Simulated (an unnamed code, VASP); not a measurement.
## One calculation of RbGe2Sb3, two programs

Contents of INCAR:

```
ALGO = Normal
EDIFF = 1E-6
EDIFFG = -0.04
ENCUT = 600
GGA = PE
IBRION = 2
ISIF = 3
ISMEAR = 0
LASPH = True
LCHARG = False
LREAL = False
LWAVE = False
NELM = 80
NSW = 90
PREC = Accurate
SIGMA = 0.1
```

Contents of KPOINTS:

```
k-points
0
Gamma
  3 3 4
```

File POSCAR:

```
RbGe2Sb3
1.0
    6.6815215544      0.0000000000      0.0000000000
   -3.3407607772      5.7863674020      0.0000000000
    0.0000000000      0.0000000000      4.0684979535
Rb Ge Sb
1 2 3
Direct
    0.0000000000      0.0000000000      0.0000000000
    0.3333333333      0.6666666667      0.0000000000
    0.6666666667      0.3333333333      0.0000000000
    0.5000000000      0.0000000000      0.5000000000
    0.5000000000      0.5000000000      0.5000000000
    0.0000000000      0.5000000000      0.5000000000
```

Input for the unnamed code:

```yaml
crystal:
  lattice:
    - [6.6815215544, 0.0, 0.0]
    - [-3.3407607772, 5.786367402, 0.0]
    - [0.0, 0.0, 4.0684979535]
  atoms:
    - { symbol: Rb, position: [0.0, 0.0, 0.0] }
    - { symbol: Ge, position: [0.3333333333, 0.6666666667, 0.0] }
    - { symbol: Ge, position: [0.6666666667, 0.3333333333, 0.0] }
    - { symbol: Sb, position: [0.5, 0.0, 0.5] }
    - { symbol: Sb, position: [0.5, 0.5, 0.5] }
    - { symbol: Sb, position: [0.0, 0.5, 0.5] }
basis:
  ecutwfc: 420
kpoints:
  mp_grid: { grid: [3, 3, 4] }
hamiltonian:
  xc: pbe
scf:
  occupations: { method: gaussian, width: 0.1 }
  lower_state_search: "off"
output:
  forces: true
  stress: true
  eigenvalues: true
relax:
  adjacent_minimum: "off"
  f_tol: 0.04
  max_steps: 70
  cell: { stress_tol: 0.4 }
```

Alike in both runs: task relaxation of cell and atoms; functional PBE; k mesh 3 × 3 × 4; occupations gaussian, width 0.1 eV; no spin polarisation.

|  | VASP | unnamed code |
| --- | --- | --- |
| version | VASP 6.6.1 | unnamed code |
| potentials or method | VASP PAW PBE potentials, release 64 (Rb_sv, Ge_d, Sb) | scalar-relativistic, plane waves, PAW |
| plane-wave cutoff (eV) | 600 | 420 |
| valence electrons in the cell | 52 | 82 |

|  | VASP | unnamed code | unnamed code less VASP |
| --- | --- | --- | --- |
| gap on the k mesh at the Fermi level, each at its own relaxed structure (eV) | none | none | - |
| relaxed volume (Å³/atom) | 31.03 | 30.94 | -0.089 |
| relaxed length of the cell vector where the two differ most in proportion (Å) | 4.164 | 4.154 | -0.0098 |

A gap of «none» marks a metal or a gap that the smearing closes. VASP's potentials hold 52 valence electrons a cell and the unnamed code's 82, so a difference there can come from the potentials and not from the codes.

The k mesh is coarse, so the values compare programs but aren't converged. Spin-orbit coupling is off throughout. Noted on VASP's run: the volume moved by over 15 %.

Cost of the runs:

|  | unnamed code | VASP |
| --- | --- | --- |
| wall time | 20 s | not given |
| run on | 1 thread | 1 core |
| processor | Intel Xeon 6975P-C (Granite Rapids) | Intel Xeon 6975P-C (Granite Rapids) |
| launch command | `dft run input.yaml --threads 1 --pin off --max-ram 2560MiB --backend cpu --events-out ev --progress --plain --runs-dir out` | `mpirun -np 1 vasp_std > vasp.out` |

Each time is that of a single run on a shared host, so it is rough. The unnamed code's time covers its whole relaxation, of 5 steps. The unnamed code was a development build. These times show the scale of the cost.
